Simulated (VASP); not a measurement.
A run of VASP 6.6.1 is set up as follows.

INCAR

```
SYSTEM = Co
  ALGO = Normal
  EDIFF = 1E-6
  ENCUT = 690
  GGA = PS
  GGA_COMPAT = .FALSE.
  ISIF = 2
  ISMEAR = 0
  ISPIN = 2
  LASPH = .TRUE.
  LCHARG = .FALSE.
  LMAXMIX = 4
  LORBIT = 11
  LREAL = .FALSE.
  LWAVE = .FALSE.
  MAGMOM = 3 3 3 3
  NBANDS = 46
  NELM = 200
  PREC = Accurate
  SIGMA = 0.1
```

KPOINTS

```
k-points
0
G
  9 9 2
  0 0 0
```

POSCAR

```
Co
1.0
    2.4705617809      0.0000000000      0.0000000000
   -1.2352808905      2.1395692639      0.0000000000
    0.0000000000      0.0000000000      8.0882338000
Co
4
Direct
    0.0000000000      0.0000000000      0.0000000000
    0.3333333300      0.6666666700      0.2500000000
    0.0000000000      0.0000000000      0.5000000000
    0.6666666700      0.3333333300      0.7500000000
```

Potentials or basis: VASP PAW PBE potentials, release 64 (Co_sv).

Command:

```bash
$ cat potpaw_PBE.64/Co_sv/POTCAR > POTCAR
$ mpirun -np 1 vasp_std > vasp.out
```

What does it give for the pressure?

-7.8 GPa.

Estimate the site moments.

Co +1.64, +1.67 (each value once) μB.

Estimate the net moment.

6.41 μB per cell.

Stress tensor (GPa, compression positive):
```
-7.51  0.00  0.00
 0.00 -7.51  0.00
 0.00  0.00 -8.24
```

Caveat: the k points lie up to 0.39 Å⁻¹ apart; the PAW data sets were made with another functional, which shifts forces and pressure a little.

Time and hardware: the PBEsol single point behind this (4 atoms in its input) needed 99 s of wall time on one MPI rank of Intel Xeon Platinum 8559C (Emerald Rapids). The host was shared, so the time is rough.
